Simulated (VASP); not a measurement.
A run of VASP 6.6.1 is set up as follows.

Contents of INCAR:

```
SYSTEM = AlAs
PREC = Accurate
ENCUT = 500
EDIFF = 1E-6
ISMEAR = 0
SIGMA = 0.01
LREAL = .FALSE.
LASPH = .TRUE.
NELM = 120
ALGO = Normal
ISIF = 2
LWAVE = .FALSE.
LCHARG = .TRUE.
GGA = PS
LELF = .TRUE.
LVHAR = .TRUE.
NBANDS = 11
GGA_COMPAT = .FALSE.
```

File KPOINTS:

```
regular mesh
0
G
  6 6 6
  0 0 0
```

Contents of POSCAR:

```
AlAs
1.0
   -0.0230920272      2.8204720449      2.8204720449
    2.8204720449     -0.0230920272      2.8204720449
    2.8204720449      2.8204720449     -0.0230920272
Al As
1 1
Direct
   -0.0006548779     -0.0006548779     -0.0006548779
    0.2506548779      0.2506548779      0.2506548779
```

Potentials or basis: VASP PAW PBE potentials, release 64 (Al, As).

Launch:

```console
$ cat potpaw_PBE.64/Al/POTCAR potpaw_PBE.64/As/POTCAR > POTCAR
$ mpirun -np 1 vasp_std > vasp.out
```

Problem. What does it give for the pressure?

Solution. 0.7 GPa.

Problem. Predict the band gap on the k mesh.

Solution. 1.24 eV, indirect (least direct gap 1.89 eV).

Stress tensor (GPa, compression positive):
```
0.71 0.42 0.42
0.42 0.71 0.42
0.42 0.42 0.71
```

Caveat: the PAW data sets were made with another functional, which shifts forces and pressure a little. A k mesh can miss the band edges.

Run time: the PBEsol single point behind this (2 atoms in its input) took 26 s of wall time on one MPI rank of Intel Xeon 8259CL. The host was shared, so the time is rough.
